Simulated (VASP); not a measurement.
# HfMo2As4 (Cmmm) in VASP: single point with PBE

Aim: the single point of HfMo2As4 with PBE.

All numbers are computed with VASP 6.6.1; they aren't measurements. Logs are shortened: lines on timing, memory, paths and dates and some standing lists are left out, and cuts for length are marked.

## 1. The cell of the first run

The structure is orthorhombic, space group Cmmm (No. 65). The conventional cell has a = 4.590 Å, b = 14.025 Å, c = 4.492 Å, α = 90.00°, β = 90.00°, γ = 90.00°. Within 4.0 Å of Hf (site symmetry mmm) lie 8 As at 3.04 to 3.18 Å and 8 Mo at 3.41 Å. Mo (site symmetry m2m) has 1 Mo at 2.27 Å and 4 As at 2.47 to 2.49 Å within 3.0 Å. As (site symmetry m2m) has 2 Mo at 2.47 Å and 2 Hf at 3.04 Å and 4 As at 3.21 Å within 3.3 Å. Within 3.3 Å of As (site symmetry m2m) lie 2 Mo at 2.49 Å and 2 Hf at 3.18 Å and 4 As at 3.21 Å.

The cell was generated, and may not be a known phase.

## 2. Single point, PBE

The input, INCAR:

```
  ALGO = Normal
  EDIFF = 1E-6
  ENCUT = 500
  GGA = PE
  GGA_COMPAT = F
  ISIF = 2
  ISMEAR = 0
  LASPH = T
  LCHARG = T
  LELF = T
  LREAL = F
  LVHAR = T
  LWAVE = F
  NBANDS = 38
  NELM = 120
  PREC = Accurate
  SIGMA = 0.2
```

The input, KPOINTS:

```
k-points
0
Gamma
  4 4 4
```

The input, POSCAR:

```
HfMo2As4
1.0
    2.2948977858     -7.0127341433      0.0000000000
    2.2948977858      7.0127341433      0.0000000000
    0.0000000000      0.0000000000      4.4924621624
Hf Mo As
1 2 4
Direct
    0.0000000000      0.0000000000      0.0000000000
    0.5810346483      0.4189653517      0.5000000000
    0.4189653517      0.5810346483      0.5000000000
    0.1463628342      0.8536371658      0.5000000000
    0.3430787699      0.6569212301      0.0000000000
    0.8536371658      0.1463628342      0.5000000000
    0.6569212301      0.3430787699      0.0000000000
```

Potentials or basis: VASP PAW PBE potentials, release 64 (Hf_pv, Mo_sv, As).

The run is started by

```
$ cat potpaw_PBE.64/Hf_pv/POTCAR potpaw_PBE.64/Mo_sv/POTCAR potpaw_PBE.64/As/POTCAR > POTCAR
$ mpirun -np 1 vasp_std > vasp.out
```

OUTCAR:

```text
EDIFF = 1E-6
   ENCUT = 500
   GGA = PE
   ISIF = 2
   ISMEAR = 0
   LASPH = T
   LREAL = F
   NELM = 120
   PREC = Accurate

 ion  position               nearest neighbor table
   1  0.000  0.000  0.000-   4 3.04   6 3.04   4 3.04   6 3.04   7 3.18   5 3.18   7 3.18   5 3.18
                             2 3.41   3 3.41   2 3.41   2 3.41   2 3.41   3 3.41   3 3.41   3 3.41
   2  0.581  0.419  0.500-   3 2.27   4 2.47   4 2.47   7 2.49   7 2.49   1 3.41   1 3.41   1 3.41
                             1 3.41
   3  0.419  0.581  0.500-   2 2.27   6 2.47   6 2.47   5 2.49   5 2.49   1 3.41   1 3.41   1 3.41
                             1 3.41
   4  0.146  0.854  0.500-   2 2.47   2 2.47   1 3.04   1 3.04
   5  0.343  0.657  0.000-   3 2.49   3 2.49   1 3.18   1 3.18
   6  0.854  0.146  0.500-   3 2.47   3 2.47   1 3.04   1 3.04
   7  0.657  0.343  0.000-   2 2.49   2 2.49   1 3.18   1 3.18

  LATTYP: Found a base centered orthorhombic cell.
 ALAT       =     4.5897955716
 B/A-ratio  =     3.0557936770
 C/A-ratio  =     0.9787935197

  Lattice vectors:

 A1 = (   2.2948977858,  -7.0127341433,   0.0000000000)
 A2 = (   2.2948977858,   7.0127341433,   0.0000000000)
 A3 = (   0.0000000000,   0.0000000000,   4.4924621624)

Analysis of symmetry for initial positions (statically):
=====================================================================
 Subroutine PRICEL returns:
 Original cell was already a primitive cell.

 Routine SETGRP: Setting up the symmetry group for a
 base centered orthorhombic supercell.

 Subroutine GETGRP returns: Found  8 space group operations
 (whereof  8 operations were pure point group operations)
 out of a pool of  8 trial point group operations.

The static configuration has the point symmetry D_2h.

Analysis of symmetry for dynamics (positions and initial velocities):
=====================================================================
 Subroutine PRICEL returns:
 Original cell was already a primitive cell.

 Routine SETGRP: Setting up the symmetry group for a
 base centered orthorhombic supercell.

 Subroutine GETGRP returns: Found  8 space group operations
 (whereof  8 operations were pure point group operations)
 out of a pool of  8 trial point group operations.

The dynamic configuration has the point symmetry D_2h.

 Subroutine INISYM returns: Found  8 space group operations
 (whereof  8 operations are pure point group operations),
 and found     1 'primitive' translations

----------------------------------------------------------------------------------------

                                     Primitive cell

  volume of cell :     144.5990

  direct lattice vectors                    reciprocal lattice vectors
     2.294897786 -7.012734143  0.000000000     0.217874627 -0.071298867  0.000000000
     2.294897786  7.012734143  0.000000000     0.217874627  0.071298867  0.000000000
     0.000000000  0.000000000  4.492462162     0.000000000  0.000000000  0.222595086

  length of vectors
     7.378685250  7.378685250  4.492462162     0.229244153  0.229244153  0.222595086

  position of ions in fractional coordinates (direct lattice)
     0.000000000  0.000000000  0.000000000
     0.581034648  0.418965352  0.500000000
     0.418965352  0.581034648  0.500000000
     0.146362834  0.853637166  0.500000000
     0.343078770  0.656921230  0.000000000
     0.853637166  0.146362834  0.500000000
     0.656921230  0.343078770  0.000000000

  ion indices of the primitive-cell ions
   primitive index   ion index
                 1           1
                 2           2
                 3           3
                 4           4
                 5           5
                 6           6
                 7           7

----------------------------------------------------------------------------------------

 KPOINTS: k-points

Automatic generation of k-mesh.
 Grid dimensions read from file:
 generate k-points for:    4    4    4

 Generating k-lattice:

  Cartesian coordinates                     Fractional coordinates (reciprocal lattice)
     0.054468657 -0.017824717  0.000000000     0.250000000 -0.000000000  0.000000000
     0.054468657  0.017824717  0.000000000    -0.000000000  0.250000000  0.000000000
     0.000000000  0.000000000  0.055648771     0.000000000  0.000000000  0.250000000

  Length of vectors
     0.057311038  0.057311038  0.055648771

  Shift w.r.t. Gamma in fractional coordinates (k-lattice)
     0.000000000  0.000000000  0.000000000

 Subroutine IBZKPT returns following result:
 ===========================================

 Found     21 irreducible k-points:

 Following reciprocal coordinates:
            Coordinates               Weight
  0.000000  0.000000  0.000000      1.000000
  0.250000 -0.000000  0.000000      4.000000
  0.500000 -0.000000  0.000000      2.000000
  0.250000  0.250000  0.000000      2.000000
  0.500000  0.250000  0.000000      4.000000
 -0.250000  0.250000  0.000000      2.000000
[... 13 lines left out ...]
 -0.250000  0.250000  0.500000      2.000000
  0.500000  0.500000  0.500000      1.000000
   k-points           NKPTS =     21   k-points in BZ     NKDIM =     21   number of bands    NBANDS=     38
   number of dos      NEDOS =    301   number of ions     NIONS =      7
   total plane-waves  NPLWV = 104976
   dimension x,y,z NGX =    54 NGY =   54 NGZ =   36
   dimension x,y,z NGXF=   108 NGYF=  108 NGZF=   72
   ions per type =               1   2   4
   NGX,Y,Z   is equivalent  to a cutoff of  12.17, 12.17, 13.32 a.u.
   NGXF,Y,Z  is equivalent  to a cutoff of  24.33, 24.33, 26.64 a.u.
 SYSTEM =  unknown system
   PREC   = accura    normal or accurate (medium, high low for compatibility)
   ISTART =      0    job   : 0-new  1-cont  2-samecut
   ICHARG =      2    charge: 1-file 2-atom 10-const
   ISPIN  =      1    spin polarized calculation?
   LNONCOLLINEAR =      F non collinear calculations
   LSORBIT =      F    spin-orbit coupling
   LASPH  =      T    aspherical Exc in radial PAW
   ENCUT  =  500.0 eV  36.75 Ry    6.06 a.u.  13.45 13.45  8.19*2*pi/ulx,y,z
   NELM   =    120;   NELMIN=  2; NELMDL= -5     # of ELM steps
   EDIFF  = 0.1E-05   stopping-criterion for ELM
   LREAL  =      F    real-space projection
   EDIFFG = 0.1E-04   stopping-criterion for IOM
   NSW    =      0    number of steps for IOM
   IBRION =     -1    ionic relax: 0-MD 1-quasi-New 2-CG
   NFREE  =      0    steps in history (QN), initial steepest desc. (CG)
   ISIF   =      2    stress and relaxation
   ISYM   =      2    0-nonsym 1-usesym 2-fastsym
   POTIM  = 0.5000    time-step for ionic-motion
   TEBEG  =    0.0;   TEEND  =   0.0 temperature during run
   PSTRESS=    0.0 pullay stress
   NELECT =      58.0000    total number of electrons
   NUPDOWN=      -1.0000    fix difference up-down
   EMIN   =  10.00;   EMAX   =-10.00  energy-range for DOS
   EFERMI =   0.00;   METHOD = LEGACY
   ISMEAR =     0;   SIGMA  =   0.20  broadening in eV -4-tet -1-fermi 0-gaus
   EFERMI_NEDOS =   21; number of points for ismear=-14 and -15
   IALGO  =     38    algorithm
   IMIX   =      4    mixing-type and parameters
     AMIX     =   0.40;   BMIX     =  1.00
     AMIX_MAG =   1.60;   BMIX_MAG =  1.00
  volume/ion in A,a.u.               =      20.66       139.40
  Fermi-wavevector in a.u.,A,eV,Ry     =   1.207339  2.281539 19.832759  1.457667
  Thomas-Fermi vector in A             =   2.342979
   LORBIT       =      0    0 simple, 1 ext, 2 COOP (PROOUT), +10 PAW based schemes
   GGA     = PE    functional components
   LHFCALC =     F    Hartree Fock is set to
   AEXX    =    0.0000 exact exchange contribution
   IVDW    =     0    specifies the selected vdW correction
   LEPSILON=     F    determine dielectric tensor
   LRPA    =     F    only Hartree local field effects (RPA)
 non-spin polarized calculation
 Gauss-broadening in eV      SIGMA  =   0.20
  energy-cutoff  :      500.00
  volume of cell :      144.60
 maximum number of plane-waves:      3693
 NGX is ok and might be reduce to    54
   NGX = 27   NGY = 27   NGZ = 17

 number of electron      58.0000004 magnetization

 Free energy of the ion-electron system (eV)
  ---------------------------------------------------
  ext. energy  EPLUGINS =         0.00000000
  ---------------------------------------------------
  free energy    TOTEN  =       -50.81115132 eV

  energy without entropy =      -50.74108095  energy(sigma->0) =      -50.77611613

 E-fermi :   6.1427     XC(G=0): -10.7869

 val. band max:        6.1392276800   @ k =   0.2500  -0.0000   0.0000
 cond. band min:       6.1442719926   @ k =   0.5000   0.5000   0.2500
 fundamental gap:      0.0050443126
 Fermi energy:         6.1427246632

 k-point     1 :       0.0000    0.0000    0.0000
  band No.  band energies     occupation
      1     -54.6031      2.00000
      2     -54.2359      2.00000
      3     -29.5467      2.00000
      4     -28.7716      2.00000
      5     -28.7466      2.00000
      6     -28.5016      2.00000
[... 30 lines left out ...]
     37       9.4170      0.00000
     38       9.6784      0.00000

 k-point     2 :       0.2500   -0.0000    0.0000
  band No.  band energies     occupation
      1     -54.6031      2.00000
      2     -54.2359      2.00000
      3     -29.5469      2.00000
      4     -28.7753      2.00000
      5     -28.7456      2.00000
      6     -28.5061      2.00000
[... 30 lines left out ...]
     37       9.3396      0.00000
     38       9.4132      0.00000

 k-point     3 :       0.5000   -0.0000    0.0000
  band No.  band energies     occupation
      1     -54.6030      2.00000
      2     -54.2359      2.00000
      3     -29.5470      2.00000
      4     -28.7791      2.00000
      5     -28.7447      2.00000
      6     -28.5105      2.00000
[... 30 lines left out ...]
     37       9.2079      0.00000
[... 658 lines left out ...]
 k-point    20 :      -0.2500    0.2500    0.5000
  band No.  band energies     occupation
      1     -54.6029      2.00000
      2     -54.2358      2.00000
      3     -29.5466      2.00000
      4     -28.7694      2.00000
      5     -28.7565      2.00000
      6     -28.5009      2.00000
[... 30 lines left out ...]
     37       9.1308      0.00000
     38       9.3241      0.00000

 k-point    21 :       0.5000    0.5000    0.5000
  band No.  band energies     occupation
      1     -54.6029      2.00000
      2     -54.2358      2.00000
      3     -29.5464      2.00000
      4     -28.7695      2.00000
      5     -28.7564      2.00000
      6     -28.5009      2.00000
[... 30 lines left out ...]
     37       9.1205      0.00000
     38       9.5843      0.00000

------------------------ aborting loop because EDIFF is reached ----------------------------------------

  FORCE on cell =-STRESS in cart. coord.  units (eV):
  Direction    XX          YY          ZZ          XY          YZ          ZX
  --------------------------------------------------------------------------------------
  -------------------------------------------------------------------------------------
  Total        0.1720822      0.5341001      0.0376106     -0.0000000      0.0000000      0.0000000
  in kB        1.9066959      5.9179068      0.4167313     -0.0000000      0.0000000      0.0000000
  external PRESSURE =       2.7471113 kB  Pullay stress =       0.0000000 kB

 VOLUME and BASIS-vectors are now :
 -----------------------------------------------------------------------------
  energy-cutoff  :      500.00
  volume of cell :      144.60
      direct lattice vectors                 reciprocal lattice vectors
     2.294897786 -7.012734143  0.000000000     0.217874627 -0.071298867  0.000000000
     2.294897786  7.012734143  0.000000000     0.217874627  0.071298867  0.000000000
     0.000000000  0.000000000  4.492462162     0.000000000  0.000000000  0.222595086

 POSITION                                       TOTAL-FORCE (eV/Angst)
 -----------------------------------------------------------------------------------
      0.00000      0.00000      0.00000         0.000000     -0.000000     -0.000000
      2.29490     -1.13655      2.24623         0.000000     -0.159678     -0.000000
      2.29490      1.13655      2.24623         0.000000      0.159678      0.000000
      2.29490      4.95993      2.24623         0.000000     -0.060970      0.000000
      2.29490      2.20089      0.00000         0.000000     -0.048888     -0.000000
      2.29490     -4.95993      2.24623         0.000000      0.060970     -0.000000
      2.29490     -2.20089      0.00000         0.000000      0.048888     -0.000000
 -----------------------------------------------------------------------------------
    total drift:                                0.000000      0.000000      0.000000

  FREE ENERGIE OF THE ION-ELECTRON SYSTEM (eV)
  ---------------------------------------------------
  free  energy   TOTEN  =       -50.8111513203 eV

  energy  without entropy=      -50.7410809486  energy(sigma->0) =      -50.77611613
```

Wall time 3.4 min (1 thread of Intel Xeon 8481C, shared host); peak memory 0.37 GiB.

Results:

```
Free energy            : -50.8112 eV
Pressure               : 0.3 GPa
Largest force          : 0.160 eV/Å
Band gap on the k mesh : zero (bands 29 and 30 overlap by 0.37 eV)
```

Forces in eV/Å, atoms in the order of the input:
```
Hf   0.000  0.000  0.000
Mo   0.000 -0.160  0.000
Mo   0.000  0.160  0.000
As   0.000 -0.061  0.000
As   0.000 -0.049  0.000
As   0.000  0.061  0.000
As   0.000  0.049  0.000
```

Levels at points of the mesh, in eV from the Fermi level:
```csv
k point,band 25,band 26,band 27,band 28,band 29,band 30,band 31,band 32,band 33,band 34
"(0.00, 0.00, 0.00)",-1.39,-1.32,-0.90,-0.60,-0.37,-0.18,0.61,1.88,2.31,2.35
"(0.50, 0.00, 0.00)",-1.91,-1.68,-0.97,-0.85,-0.50,-0.16,1.63,1.74,2.02,2.07
"(0.50, 0.50, 0.00)",-1.60,-1.32,-1.06,-0.36,-0.33,0.10,0.81,1.64,1.88,1.94
"(0.00, 0.00, 0.50)",-1.86,-1.50,-1.27,-1.24,-1.22,0.77,1.31,1.63,1.87,1.97
"(0.50, 0.00, 0.50)",-1.83,-1.21,-0.80,-0.47,-0.17,0.46,1.10,1.68,1.73,1.79
"(0.50, 0.50, 0.50)",-2.13,-2.01,-1.63,-1.37,-0.93,0.15,0.89,1.83,1.96,2.31
```

Caveat: the k points lie up to 0.36 Å⁻¹ apart; spin-orbit coupling is left out, which moves the levels of the heavy elements.
